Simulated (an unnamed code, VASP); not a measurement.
**Two plane-wave programs on Ge**

File INCAR:

```
SYSTEM = Ge
  ALGO = Fast
  EDIFF = 1E-6
  ENCUT = 520
  GGA = PE
  ISIF = 2
  ISMEAR = -1
  LASPH = .TRUE.
  LCHARG = .TRUE.
  LELF = .TRUE.
  LREAL = .FALSE.
  LVHAR = .TRUE.
  LWAVE = .FALSE.
  NBANDS = 111
  NELM = 100
  PREC = Accurate
  SIGMA = 0.1861
```

File KPOINTS:

```
k-points
0
G
  4 3 4
  0 0 0
```

The input POSCAR:

```
Ge
1.0
    6.6784480000      0.0216250000     -0.1503050000
    0.0216250000      7.0326220000     -0.1691540000
   -0.1503050000     -0.1691540000      6.8752970000
Ge
14
Direct
    0.1781168744      0.8476163211      0.7476258584
    0.5146957691      0.2355530470      0.7935693069
    0.7732648192      0.8613477659      0.7699139544
    0.9319217878      0.1516266499      0.4514885984
    0.3534593038      0.0599581872      0.0853409347
    0.9148170851      0.1930919643      0.9182923138
    0.1151792092      0.4846297807      0.7198213045
    0.9393651739      0.5287325740      0.3299417167
    0.5377425767      0.5819101351      0.7267280001
    0.1533618307      0.3779942181      0.0737732622
    0.2780086847      0.0944605056      0.5289920512
    0.5282629507      0.8134533230      0.3589512359
    0.5388570301      0.3918719423      0.3943520461
    0.8634665059      0.8192412695      0.1366197272
```

Input for the unnamed code:

```yaml
crystal:
  lattice:
    - [6.678448, 0.021625, -0.150305]
    - [0.021625, 7.032622, -0.169154]
    - [-0.150305, -0.169154, 6.875297]
  atoms:
    - { symbol: Ge, position: [0.1781168744, 0.8476163211, 0.7476258584] }
    - { symbol: Ge, position: [0.5146957691, 0.235553047, 0.7935693069] }
    - { symbol: Ge, position: [0.7732648192, 0.8613477659, 0.7699139544] }
    - { symbol: Ge, position: [0.9319217878, 0.1516266499, 0.4514885984] }
    - { symbol: Ge, position: [0.3534593038, 0.0599581872, 0.0853409347] }
    - { symbol: Ge, position: [0.9148170851, 0.1930919643, 0.9182923138] }
    - { symbol: Ge, position: [0.1151792092, 0.4846297807, 0.7198213045] }
    - { symbol: Ge, position: [0.9393651739, 0.528732574, 0.3299417167] }
    - { symbol: Ge, position: [0.5377425767, 0.5819101351, 0.7267280001] }
    - { symbol: Ge, position: [0.1533618307, 0.3779942181, 0.0737732622] }
    - { symbol: Ge, position: [0.2780086847, 0.0944605056, 0.5289920512] }
    - { symbol: Ge, position: [0.5282629507, 0.813453323, 0.3589512359] }
    - { symbol: Ge, position: [0.5388570301, 0.3918719423, 0.3943520461] }
    - { symbol: Ge, position: [0.8634665059, 0.8192412695, 0.1366197272] }
basis:
  ecutwfc: 420
kpoints:
  mp_grid: { grid: [4, 3, 4] }
hamiltonian:
  xc: pbe
scf:
  occupations: { method: fermi_dirac, width: 0.1861 }
output:
  forces: true
  stress: true
  eigenvalues: true
  populations: true
  write_density: true
  write_potential: true
  elf: true
  volumetric_format: npy
```

Alike in both runs: task single point; functional PBE; k mesh 4 × 3 × 4; occupations fermi-dirac, width 0.1861 eV; no spin polarisation.

|  | VASP | unnamed code |
| --- | --- | --- |
| version | VASP 6.6.1 | unnamed code |
| potentials or method | VASP PAW PBE potentials, release 64 (Ge_d) | scalar-relativistic, plane waves, PAW |
| plane-wave cutoff (eV) | 520 | 420 |
| valence electrons in the cell | 196 | 196 |

|  | VASP | unnamed code | unnamed code less VASP |
| --- | --- | --- | --- |
| gap on the k mesh at the Fermi level (eV) | none | none | - |
| rms of the force components (eV/Å) | 0.788 | 0.788 | 0.0000 |

Atom by atom the forces differ by 0.002 eV/Å (rms over components). A gap of «none» marks a metal or a gap that the smearing closes.

Cost of the runs:

|  | unnamed code | VASP |
| --- | --- | --- |
| wall time | 110 s | not given |
| run on | 2 threads | 1 core |
| processor | Intel Xeon at 2.5 GHz (Skylake/Cascade Lake) | virtual AMD Turin |
| launch command | `dft run input.yaml --threads 2 --pin off --max-ram 5120MiB --backend cpu --events-out ev --progress --plain --runs-dir out` | `mpirun -np 1 vasp_std > vasp.out` |

Each time is that of a single run on a shared host, so it is rough. A run may also have computed things that aren't shown. The unnamed code was a development build.
